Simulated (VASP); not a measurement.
Wanted: the native input for a VASP 6.6.1 run.

* Task: single point
* Functional: PBE
* Potentials or basis: VASP PAW PBE potentials, release 64 (Cs_sv, Na_pv, Mg)
* Cutoff: 520 eV
* k mesh: 10 × 6 × 2
* Occupations: gaussian, width 0.1 eV
* Spin: no spin polarisation
* Dipole correction: no
* Further INCAR settings: ALGO = Fast; EDIFF = 1e-06; NBANDS = 32

The structure of CsNa4Mg3 lies in POSCAR:

```
CsNa4Mg3
1.0
    3.4726237539      0.0000000000      0.0000000000
    0.0000000000      5.5678467482      0.0000000000
    0.0000000000      0.0000000000     15.0527742310
Cs Na Mg
1 4 3
Direct
    0.5000000000      0.5000000000      0.5000000000
    0.5000000000      0.0000000000      0.1061562166
    0.5000000000      0.0000000000      0.8938437834
    0.5000000000      0.5000000000      0.2264865912
    0.5000000000      0.5000000000      0.7735134088
    0.0000000000      0.5000000000      0.0000000000
    0.0000000000      0.0000000000      0.3124845008
    0.0000000000      0.0000000000      0.6875154992
```

The cell was generated, and may not be a known phase.

These files were run (other wordings do the same):

INCAR

```
PREC = Accurate
ENCUT = 520
EDIFF = 1E-6
ISMEAR = 0
SIGMA = 0.1
LREAL = F
LASPH = T
NELM = 60
ALGO = Fast
ISIF = 2
LWAVE = F
LCHARG = T
GGA = PE
LELF = T
LVHAR = T
NBANDS = 32
```

KPOINTS

```
Automatic mesh
0
Gamma
  10 6 2
```

Potentials or basis: VASP PAW PBE potentials, release 64 (Cs_sv, Na_pv, Mg).

The run is started by

```sh
$ cat potpaw_PBE.64/Cs_sv/POTCAR potpaw_PBE.64/Na_pv/POTCAR potpaw_PBE.64/Mg/POTCAR > POTCAR
$ mpirun -np 1 vasp_std > vasp.out
```

It gave:

The pressure is 0.0 GPa. The band gap on the k mesh is zero (an odd number of electrons rules out a gap without spin polarisation).

Caveat: spin-orbit coupling is left out, which moves the levels of the heavy elements.

It took 8.2 min on 1 thread of Intel(R) Xeon(R) Platinum 8488C (Sapphire Rapids), on a shared host, peak memory 0.61 GiB.
